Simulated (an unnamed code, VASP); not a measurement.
# Pt in VASP and in the unnamed code

```
Pt
1.0
     2.70901    0.00000    0.00000
    -1.35451    2.34607    0.00000
     0.00000    0.00000    9.82810
Pt
4
Direct
  0.33333 0.66667 0.38129
  0.66667 0.33333 0.88129
  0.66667 0.33333 0.61871
  0.33333 0.66667 0.11871
```

Alike in both runs: functional PBEsol; k mesh 21 × 21 × 6; occupations gaussian, width 0.1 eV; no spin polarisation.

The unnamed code relaxed the structure, and its values are those at the end. VASP's run is a single point on that final structure, the one shown.

|  | VASP | unnamed code |
| --- | --- | --- |
| version | VASP 6.6.1 | unnamed code |
| potentials or method | VASP PAW PBE potentials, release 64 (Pt) | scalar-relativistic, plane waves, PAW |
| plane-wave cutoff (eV) | 520 | 420 |
| valence electrons in the cell | 40 | 72 |

VASP gave:

| Property | Result |
| --- | --- |
| gap on the k mesh at the Fermi level (eV) | none |
| pressure (GPa) | -0.5 |
| rms of the force components (eV/Å) | 0.005 |

Estimate the unnamed code's values.

gap on the k mesh at the Fermi level (eV): none; pressure (GPa): 0.0; rms of the force components (eV/Å): 0.002.

VASP's potentials were made for PBE, not for PBEsol. A gap of «none» marks a metal or a gap that the smearing closes. With one functional, cell and mesh, what is left measures potentials, basis and numerics. VASP's potentials hold 40 valence electrons a cell and the unnamed code's 72, so a difference there can come from the potentials and not from the codes.

Spin-orbit coupling is off throughout.
